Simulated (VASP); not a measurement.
Input of a VASP 6.6.1 run:

The input INCAR:

```
SYSTEM = ScAl3
  PREC = Accurate
  ENCUT = 520
  EDIFF = 1E-8
  ISMEAR = -1
  SIGMA = 0.15
  LREAL = .False.
  LASPH = .True.
  NELM = 100
  ALGO = Normal
  ISIF = 2
  LWAVE = .False.
  LCHARG = .False.
  GGA = PS
  IBRION = 8
  NSW = 1
```

Contents of KPOINTS:

```
regular mesh
0
Gamma
  10 10 10
  0 0 0
```

Contents of POSCAR:

```
ScAl3
1.0
    3.9414167322      0.0000000000      0.0000000000
    0.0000000000      3.9414167322      0.0000000000
    0.0000000000      0.0000000000      3.9414167322
Sc Al
1 3
Direct
    0.0000000000      0.0000000000      0.0000000000
    0.5000000000      0.0000000000      0.5000000000
    0.0000000000      0.5000000000      0.5000000000
    0.5000000000      0.5000000000      0.0000000000
```

Potentials or basis: VASP PAW PBE potentials, release 64 (Sc_sv, Al).

Command:

```bash
$ cat potpaw_PBE.64/Sc_sv/POTCAR potpaw_PBE.64/Al/POTCAR > POTCAR
$ mpirun -np 1 vasp_std > vasp.out
```

(1) Estimate the highest phonon frequency at Γ.

Results:

(1) 393 cm⁻¹.

Caveat: the cell stands under pressure or tension, which shifts response properties.

The PBEsol phonon run behind this took 9.4 min on one MPI rank of AMD EPYC 7R43 (Zen 3). The host was shared with other jobs.
